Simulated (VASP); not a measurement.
## Ti3Ag: relaxation of cell and atoms with LDA

Ti3Ag:

```xyz
4
Lattice="4.4700 0.0000 0.0000 0.0000 4.4700 0.0000 0.0000 0.0000 4.4700" Properties=species:S:1:pos:R:3 pbc="T T T"
Ag    0.0000    0.0000    0.0000
Ti    2.2350    0.0000    0.0000
Ti    0.0000    0.0000    2.2350
Ti    0.0000    2.2350    0.0000
```

```json
{"Program": "VASP 6.6.1", "Task": "relaxation of cell and atoms", "Functional": "LDA", "Potentials or basis": "VASP PAW LDA potentials, release 64 (Ag, Ti_sv)", "Cutoff": "500 eV", "k mesh": "5 × 5 × 5", "Occupations": "fermi-dirac, width 0.1 eV", "Spin": "no spin polarisation", "Target pressure": "10 GPa", "Dipole correction": "no", "Further INCAR settings": "ALGO = Normal; EDIFF = 1e-07; IBRION = 2; EDIFFG = -0.01; NSW = 80; ISIF = 3"}
```

- Relaxed volume: 25.19 Å³/atom
- Relaxed cell: a = 4.653 Å, b = 4.653 Å, c = 4.653 Å, α = 90.00°, β = 90.00°, γ = 90.00°
- Space group after relaxing (to 0.1 Å): Pm-3m (No. 221)
- Energy change on relaxing (the run minimises the enthalpy): -302.5 meV/atom
- Ionic steps: 4
- Pressure after relaxing: 9.9 GPa
- Band gap on the k mesh: zero (an odd number of electrons rules out a gap without spin polarisation)

The path:
| step | energy change (eV) | largest force (eV/Å) | pressure (GPa) | volume (Å³) |
| --- | --- | --- | --- | --- |
| 1 | 0.0000 | 0.0000 | 25.33 | 89.31 |
| 2 | -1.5126 | 0.0000 | -2.99 | 119.88 |
| 3 | -1.2378 | 0.0000 | 9.48 | 101.21 |
| 4 | -1.2098 | 0.0000 | 9.94 | 100.75 |

Final structure:
```yaml
crystal:
  lattice:
    - [4.65312, 0.00000, 0.00000]
    - [0.00000, 4.65312, 0.00000]
    - [0.00000, 0.00000, 4.65312]
  atoms:
    - { symbol: Ag, position: [0.00000, 0.00000, 0.00000] }
    - { symbol: Ti, position: [0.50000, 0.00000, 0.00000] }
    - { symbol: Ti, position: [0.00000, 0.00000, 0.50000] }
    - { symbol: Ti, position: [0.00000, 0.50000, 0.00000] }
```

Levels at points of the mesh, in eV from the Fermi level:
```
           k point  band 20  band 21  band 22  band 23  band 24  band 25  band 26  band 27  band 28
(0.00, 0.00, 0.00)    -0.75    -0.75     0.32     0.32     0.32     1.18     1.18     1.18     1.27
```

It took 100 s on 1 thread of Intel Xeon 8481C (shared host), peak memory 0.19 GiB.

Caveat: the cell is relaxed towards a set pressure, so the run minimises the enthalpy, not the energy.
